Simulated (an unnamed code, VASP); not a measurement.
# Two plane-wave programs on Sb

```xyz
3
Lattice="5.5193 0.0000 0.0000 -2.7596 4.7798 0.0000 0.0000 0.0000 3.2926" Properties=species:S:1:pos:R:3 pbc="T T T"
Sb    5.5193    0.0000    3.2926
Sb    0.0000    3.1866    1.6463
Sb    2.7596    1.5933    1.6463
```

Alike in both runs: task single point; functional LDA; k mesh 8 × 8 × 11; occupations fermi-dirac, width 0.1 eV; no spin polarisation.

```csv
,VASP,unnamed code
version,VASP 6.6.1,unnamed code
potentials or method,"VASP PAW LDA potentials, release 64 (Sb), cutoff 520 eV","plane waves (420 eV) with PAW, scalar-relativistic"
valence electrons in the cell,15,45
```

VASP gave:

- pressure (GPa): -6.3
- traceless stress, the component that is largest in VASP (GPa): -0.93

What did the unnamed code give for the same quantities?

Pressure (GPa): -6.3; traceless stress, the component that is largest in VASP (GPa): -0.91.

LDA's correlation is that of Perdew and Zunger in VASP and of Perdew and Wang (1992) in the unnamed code. VASP's potentials hold 15 valence electrons a cell and the unnamed code's 45, so a difference there can come from the potentials and not from the codes.

Neither program's run includes spin-orbit coupling.

Run times:

|  | VASP | unnamed code |
| --- | --- | --- |
| wall time | not given | 4.2 s |
| run on | 1 core | 2 threads |
| processor | AMD EPYC 7R13 | Arm Neoverse V1 |
| launch command | `mpirun -np 1 vasp_std > vasp.out` | `dft run input.yaml --threads 2 --pin off --max-ram 5120MiB --backend cpu --events-out ev --progress --plain --runs-dir out` |

Each time is that of a single run on a shared host, so it is rough. A run may also have computed things that aren't shown. The unnamed code was a development build.
